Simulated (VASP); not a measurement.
# Ru (P6_3/mmc) in VASP: a series of runs

Ru is run at these levels: PBEsol; tasks: single point.

Everything below comes from runs of VASP 6.6.1. Logs are shortened: lines on timing, memory, paths and dates and some standing lists are left out, and cuts for length are marked.

### Step 1. The cell of the first run

Symmetry: P6_3/mmc, No. 194, hexagonal system. Conventional cell: a = 2.633 Å, b = 2.633 Å, c = 4.172 Å, α = 90.00°, β = 90.00°, γ = 120.00°. Within 3.4 Å of Ru (site symmetry -6m2) lie 12 Ru at 2.58 to 2.63 Å.

### Step 2. Single point, PBEsol (12.52 Å³/atom)

File POSCAR:

```
Ru
1.0
    2.6325193574      0.0000000000      0.0000000000
   -1.3162596787      2.2798286395      0.0000000000
    0.0000000000      0.0000000000      4.1720546361
Ru
2
Direct
    0.3333333333      0.6666666667      0.2500000000
    0.6666666667      0.3333333333      0.7500000000
```

File INCAR.step1:

```
SYSTEM = Ru
PREC     = Accurate       ! precision mode
ENCUT    = 520            ! plane-wave cutoff, eV
EDIFF    = 1E-6           ! SCF threshold, eV
ISMEAR   = -1             ! smearing method
SIGMA    = 0.05           ! smearing width, eV
LREAL    = .False.        ! projectors in reciprocal space
LASPH    = .True.         ! aspherical terms in the spheres
NELM     = 60             ! most SCF steps
ALGO     = Normal         ! electronic algorithm
ISIF     = 2              ! what is computed and relaxed
LWAVE    = .False.        ! write WAVECAR
LCHARG   = .True.         ! write CHGCAR
LMAXMIX  = 4              ! l up to which the mixer works
GGA      = PS             ! functional
NBANDS   = 21             ! bands
```

File KPOINTS.step1:

```
Automatic mesh
0
Gamma
  18 18 10
  0 0 0
```

File INCAR.step2:

```
SYSTEM = Ru
PREC     = Accurate       ! precision mode
ENCUT    = 520            ! plane-wave cutoff, eV
EDIFF    = 1E-6           ! SCF threshold, eV
ISMEAR   = -5             ! smearing method
SIGMA    = 0.05           ! smearing width, eV
LREAL    = .False.        ! projectors in reciprocal space
LASPH    = .True.         ! aspherical terms in the spheres
NELM     = 60             ! most SCF steps
ALGO     = Normal         ! electronic algorithm
ISIF     = 2              ! what is computed and relaxed
LWAVE    = .False.        ! write WAVECAR
LCHARG   = .False.        ! write CHGCAR
LMAXMIX  = 4              ! l up to which the mixer works
GGA      = PS             ! functional
LORBIT   = 10             ! projections on sites
NBANDS   = 21             ! bands
NEDOS    = 2001           ! points of the DOS
ICHARG   = 11             ! starting density
```

File KPOINTS.step2:

```
Automatic mesh
0
Gamma
  27 27 15
  0 0 0
```

Potentials or basis: VASP PAW PBE potentials, release 64 (Ru_pv).

The run is started by

```console
cat potpaw_PBE.64/Ru_pv/POTCAR > POTCAR
cp INCAR.step1 INCAR
cp KPOINTS.step1 KPOINTS
mpirun -np 1 vasp_std > vasp.out
cp INCAR.step2 INCAR
cp KPOINTS.step2 KPOINTS
mpirun -np 1 vasp_std > vasp.out
```

OUTCAR:

```text
SYSTEM = Ru
   PREC = Accurate
   ENCUT = 520
   EDIFF = 1E-6
   ISMEAR = -5
   LREAL = .False.
   LASPH = .True.
   NELM = 60
   ISIF = 2
   GGA = PS
   LORBIT = 10
   ICHARG = 11

 ion  position               nearest neighbor table
   1  0.333  0.667  0.250-   2 2.58   2 2.58   2 2.58   2 2.58   2 2.58   2 2.58
   2  0.667  0.333  0.750-   1 2.58   1 2.58   1 2.58   1 2.58   1 2.58   1 2.58

  LATTYP: Found a hexagonal cell.
 ALAT       =     2.6325193574
 C/A-ratio  =     1.5848144191

  Lattice vectors:

 A1 = (   2.6325193574,   0.0000000000,   0.0000000000)
 A2 = (  -1.3162596787,   2.2798286395,   0.0000000000)
 A3 = (   0.0000000000,   0.0000000000,   4.1720546361)

Analysis of symmetry for initial positions (statically):
=====================================================================
 Subroutine PRICEL returns:
 Original cell was already a primitive cell.

 Routine SETGRP: Setting up the symmetry group for a
 hexagonal supercell.

 Subroutine GETGRP returns: Found 24 space group operations
 (whereof 12 operations were pure point group operations)
 out of a pool of 24 trial point group operations.

The static configuration has the point symmetry D_3d.
 The point group associated with its full space group is D_6h.

Analysis of symmetry for dynamics (positions and initial velocities):
=====================================================================
 Subroutine PRICEL returns:
 Original cell was already a primitive cell.

 Routine SETGRP: Setting up the symmetry group for a
 hexagonal supercell.

 Subroutine GETGRP returns: Found 24 space group operations
 (whereof 12 operations were pure point group operations)
 out of a pool of 24 trial point group operations.

The dynamic configuration has the point symmetry D_3d.
 The point group associated with its full space group is D_6h.

 Subroutine INISYM returns: Found 24 space group operations
 (whereof 12 operations are pure point group operations),
 and found     1 'primitive' translations

----------------------------------------------------------------------------------------

                                     Primitive cell

  volume of cell :      25.0394

  direct lattice vectors                    reciprocal lattice vectors
     2.632519357  0.000000000  0.000000000     0.379864253  0.219314729  0.000000000
    -1.316259679  2.279828639  0.000000000     0.000000000  0.438629458  0.000000000
     0.000000000  0.000000000  4.172054636     0.000000000  0.000000000  0.239690054

  length of vectors
     2.632519357  2.632519357  4.172054636     0.438629458  0.438629458  0.239690054

  position of ions in fractional coordinates (direct lattice)
     0.333333333  0.666666667  0.250000000
     0.666666667  0.333333333  0.750000000

  ion indices of the primitive-cell ions
   primitive index   ion index
                 1           1
                 2           2

----------------------------------------------------------------------------------------

 KPOINTS: Automatic mesh

Automatic generation of k-mesh.
 Grid dimensions read from file:
 generate k-points for:   27   27   15

 Generating k-lattice:

  Cartesian coordinates                     Fractional coordinates (reciprocal lattice)
     0.014069046  0.008122768  0.000000000     0.037037037 -0.000000000  0.000000000
     0.000000000  0.016245535  0.000000000     0.000000000  0.037037037  0.000000000
     0.000000000  0.000000000  0.015979337     0.000000000  0.000000000  0.066666667

  Length of vectors
     0.016245535  0.016245535  0.015979337

  Shift w.r.t. Gamma in fractional coordinates (k-lattice)
     0.000000000  0.000000000  0.000000000

 TETIRR: Found  10722 inequivalent tetrahedra from    65610

 Subroutine IBZKPT returns following result:
 ===========================================

 Found    600 irreducible k-points:

 Following reciprocal coordinates:
            Coordinates               Weight
  0.000000  0.000000  0.000000      1.000000
  0.037037  0.000000  0.000000      6.000000
  0.074074  0.000000  0.000000      6.000000
  0.111111 -0.000000  0.000000      6.000000
  0.148148  0.000000  0.000000      6.000000
  0.185185  0.000000  0.000000      6.000000
[... 16 lines left out ...]
  0.333333  0.037037  0.000000     12.000000
  0.370370  0.037037  0.000000     12.000000
 [... further k-points ...]
   k-points           NKPTS =    600   k-points in BZ     NKDIM =    600   number of bands    NBANDS=     21
   number of dos      NEDOS =   2001   number of ions     NIONS =      2
   total plane-waves  NPLWV =  12800
   dimension x,y,z NGX =    20 NGY =   20 NGZ =   32
   dimension x,y,z NGXF=    40 NGYF=   40 NGZF=   64
   ions per type =               2
   NGX,Y,Z   is equivalent  to a cutoff of  12.63, 12.63, 12.75 a.u.
   NGXF,Y,Z  is equivalent  to a cutoff of  25.26, 25.26, 25.50 a.u.
 SYSTEM =  Ru
   PREC   = accura    normal or accurate (medium, high low for compatibility)
   ISTART =      0    job   : 0-new  1-cont  2-samecut
   ICHARG =     11    charge: 1-file 2-atom 10-const
   ISPIN  =      1    spin polarized calculation?
   LNONCOLLINEAR =      F non collinear calculations
   LSORBIT =      F    spin-orbit coupling
   LASPH  =      T    aspherical Exc in radial PAW
   ENCUT  =  520.0 eV  38.22 Ry    6.18 a.u.   4.89  4.89  7.76*2*pi/ulx,y,z
   NELM   =     60;   NELMIN=  2; NELMDL=  0     # of ELM steps
   EDIFF  = 0.1E-05   stopping-criterion for ELM
   LREAL  =      F    real-space projection
   EDIFFG = 0.1E-04   stopping-criterion for IOM
   NSW    =      0    number of steps for IOM
   IBRION =     -1    ionic relax: 0-MD 1-quasi-New 2-CG
   NFREE  =      0    steps in history (QN), initial steepest desc. (CG)
   ISIF   =      2    stress and relaxation
   ISYM   =      2    0-nonsym 1-usesym 2-fastsym
   POTIM  = 0.5000    time-step for ionic-motion
   TEBEG  =    0.0;   TEEND  =   0.0 temperature during run
   PSTRESS=    0.0 pullay stress
   NELECT =      28.0000    total number of electrons
   NUPDOWN=      -1.0000    fix difference up-down
   EMIN   =  10.00;   EMAX   =-10.00  energy-range for DOS
   EFERMI =   0.00;   METHOD = LEGACY
   ISMEAR =    -5;   SIGMA  =   0.05  broadening in eV -4-tet -1-fermi 0-gaus
   EFERMI_NEDOS =   21; number of points for ismear=-14 and -15
   IALGO  =     38    algorithm
   IMIX   =      4    mixing-type and parameters
     AMIX     =   0.40;   BMIX     =  1.00
     AMIX_MAG =   1.60;   BMIX_MAG =  1.00
  volume/ion in A,a.u.               =      12.52        84.49
  Fermi-wavevector in a.u.,A,eV,Ry     =   1.699233  3.211085 39.285361  2.887393
  Thomas-Fermi vector in A             =   2.779588
   LORBIT       =     10    0 simple, 1 ext, 2 COOP (PROOUT), +10 PAW based schemes
   GGA     = PS    functional components
   LHFCALC =     F    Hartree Fock is set to
   AEXX    =    0.0000 exact exchange contribution
   IVDW    =     0    specifies the selected vdW correction
   LEPSILON=     F    determine dielectric tensor
   LRPA    =     F    only Hartree local field effects (RPA)
 non-spin polarized calculation
 Fermi weights with tetrahedron method with Bloechl corrections
  energy-cutoff  :      520.00
  volume of cell :       25.04
 maximum number of plane-waves:       699
 NGX is ok and might be reduce to    20

 number of electron      27.9999994 magnetization

 Free energy of the ion-electron system (eV)
  ---------------------------------------------------
  ext. energy  EPLUGINS =         0.00000000
  ---------------------------------------------------
  free energy    TOTEN  =       -20.22333815 eV

  energy without entropy =      -20.22333815  energy(sigma->0) =      -20.22333815

 E-fermi :  14.2530     XC(G=0): -14.7881

 val. band max:       14.3037119254   @ k =   0.4444   0.0000   0.2000
 cond. band min:      14.2463986827   @ k =   0.1481   0.0370   0.4000
 fundamental gap:     -0.0573132427
 Fermi energy:        14.2529542649

 k-point     1 :       0.0000    0.0000    0.0000
  band No.  band energies     occupation
      1     -29.7026      2.00000
      2     -28.4785      2.00000
      3     -28.4785      2.00000
      4     -28.2609      2.00000
      5     -28.2609      2.00000
      6     -28.2097      2.00000
[... 13 lines left out ...]
     20      24.4386      0.00000
     21      25.5444      0.00000

 k-point     2 :       0.0370    0.0000    0.0000
  band No.  band energies     occupation
      1     -29.6964      2.00000
      2     -28.4920      2.00000
      3     -28.4830      2.00000
      4     -28.2750      2.00000
      5     -28.2627      2.00000
      6     -28.2125      2.00000
[... 13 lines left out ...]
     20      24.4386      0.00000
     21      25.5370      0.00000

 k-point     3 :       0.0741    0.0000    0.0000
  band No.  band energies     occupation
      1     -29.6781      2.00000
      2     -28.5317      2.00000
      3     -28.4963      2.00000
      4     -28.3163      2.00000
      5     -28.2679      2.00000
      6     -28.2208      2.00000
[... 13 lines left out ...]
     20      24.4386      0.00000
     21      25.5122      0.00000
[... 457 lines left out ...]
 k-point    23 :       0.3333    0.0370    0.0000
  band No.  band energies     occupation
      1     -29.2717      2.00000
      2     -29.2517      2.00000
      3     -29.0410      2.00000
      4     -28.7291      2.00000
      5     -28.4582      2.00000
      6     -28.3912      2.00000
[... 13 lines left out ...]
     20      24.6100      0.00000
     21      24.9704      0.00000

 k-point    24 :       0.3704    0.0370    0.0000
  band No.  band energies     occupation
      1     -29.3542      2.00000
      2     -29.1838      2.00000
      3     -29.1149      2.00000
      4     -28.7550      2.00000
      5     -28.5048      2.00000
      6     -28.4056      2.00000
[... 13 lines left out ...]
     20      24.4384      0.00000
     21      25.7798      0.00000

 [... further k-points ...]
[... 5 lines left out ...]
  --------------------------------------------------------------------------------------
  -------------------------------------------------------------------------------------
  Total        3.9042318      3.9042318      3.5573988      0.0000000     -0.0000000      0.0000000
  in kB      249.8172461    249.8172462    227.6246924      0.0000000     -0.0000000      0.0000000
  external PRESSURE =     242.4197282 kB  Pullay stress =       0.0000000 kB

 VOLUME and BASIS-vectors are now :
 -----------------------------------------------------------------------------
  energy-cutoff  :      520.00
  volume of cell :       25.04
      direct lattice vectors                 reciprocal lattice vectors
     2.632519357  0.000000000  0.000000000     0.379864253  0.219314729  0.000000000
    -1.316259679  2.279828639  0.000000000     0.000000000  0.438629458  0.000000000
     0.000000000  0.000000000  4.172054636     0.000000000  0.000000000  0.239690054

 POSITION                                       TOTAL-FORCE (eV/Angst)
 -----------------------------------------------------------------------------------
     -0.00000      1.51989      1.04301         0.000000     -0.000000      0.000000
      1.31626      0.75994      3.12904        -0.000000      0.000000      0.000000
 -----------------------------------------------------------------------------------
    total drift:                               -0.000000      0.000000     -0.000000

  FREE ENERGIE OF THE ION-ELECTRON SYSTEM (eV)
  ---------------------------------------------------
  free  energy   TOTEN  =       -20.2233381504 eV

  energy  without entropy=      -20.2233381504  energy(sigma->0) =      -20.22333815

 total charge

# of ion       s       p       d       tot
------------------------------------------
    1        0.438   6.373   6.041  12.852
    2        0.438   6.373   6.041  12.852
--------------------------------------------------
tot          0.876  12.746  12.082  25.704
```

Wall time 2.6 min (1 thread of Intel Xeon Platinum 8259CL at 2.50GHz (Skylake/Cascade Lake), shared host); peak memory 0.37 GiB.

Results:

```
Valence electrons inside the program's atomic spheres : Ru 12.85
```

Levels at points of the mesh, in eV from the Fermi level:
```csv
k point,band 11,band 12,band 13,band 14,band 15,band 16,band 17,band 18
"(0.00, 0.00, 0.00)",-2.77,-2.18,-2.18,-1.57,-1.57,1.32,1.33,1.33
```

Caveat: the PAW data sets were made with another functional, which shifts forces and pressure a little.

(Continued in part 2 of 2.)
